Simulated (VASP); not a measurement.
V:

```xyz
1
Lattice="-1.5133 1.5133 1.5133 1.5133 -1.5133 1.5133 1.5133 1.5133 -1.5133" Properties=species:S:1:pos:R:3 pbc="T T T"
V     0.0000    0.0000    0.0000
```

Program: VASP 6.6.1. Alike in all runs: task single point; level PBE; potentials or basis VASP PAW PBE potentials, release 64 (V_sv); cell as given; k mesh 12 × 12 × 12; cutoff (eV) 500; smearing fermi-dirac 0.1 eV.

Order these runs on this cell by their pressure, lowest first.
A. spin collinear, ferromagnetic start; fixed moment (μB) 0.75
B. spin collinear, ferromagnetic start; fixed moment (μB) 1.05
C. spin collinear, zero start; fixed moment (μB) 0.0

C (-4.4 GPa), A (-2.4 GPa), B (0.6 GPa).

Caveats: the total moment is fixed, so each spin has its own Fermi level and the state may be an excited one (at least some runs); the cell stands under tension (at least some runs); the total moment is fixed, so each spin has its own Fermi level (at least some runs).

Time and hardware: 3 timed runs behind this (PBE single point) needed 10 to 32 s of wall time each, on one MPI rank of Intel Xeon (Emerald Rapids) or Intel Xeon 8481C. Launch command: `mpirun -np 1 vasp_std > vasp.out`. The hosts were shared with other jobs.
